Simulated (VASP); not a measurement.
Wanted: the native input for a VASP 6.6.1 run.

```
Task                   : single point
Functional             : LDA
Potentials or basis    : VASP PAW LDA potentials, release 64 (W_sv)
Cutoff                 : 500 eV
k mesh                 : 20 × 20 × 20
Occupations            : fermi-dirac, width 0.15 eV
Spin                   : no spin polarisation
Dipole correction      : no
Further INCAR settings : ALGO = Normal; EDIFF = 1e-06; NBANDS = 13
```

The structure of W lies in POSCAR:

```
W
1.0
    0.0000000000      1.9808619931      1.9808619931
    1.9808619931      0.0000000000      1.9808619931
    1.9808619931      1.9808619931      0.0000000000
W
1
Direct
    0.0000000000      0.0000000000      0.0000000000
```

This isn't the form of W at room conditions, which is bcc.

The input as run:

INCAR

```
  ALGO = Normal
  EDIFF = 1E-6
  ENCUT = 500
  GGA = CA
  GGA_COMPAT = False
  ISIF = 2
  ISMEAR = -1
  LASPH = True
  LCHARG = False
  LREAL = False
  LWAVE = False
  NBANDS = 13
  NELM = 120
  PREC = Accurate
  SIGMA = 0.15
```

KPOINTS

```
k-points
0
Gamma
  20 20 20
```

Potentials or basis: VASP PAW LDA potentials, release 64 (W_sv).

The run is started by

```sh
$ cat potpaw_LDA.64/W_sv/POTCAR > POTCAR
$ mpirun -np 1 vasp_std > vasp.out
```

It gave:

* Pressure: 4.9 GPa
* Band gap on the k mesh: zero (bands 7 and 8 overlap by 4.18 eV)

Caveat: the cell stands under pressure; spin-orbit coupling is left out, which moves the levels of the heavy elements.

Wall time 32 s on 1 thread of Intel Xeon 8481C (shared host), peak memory 0.16 GiB.
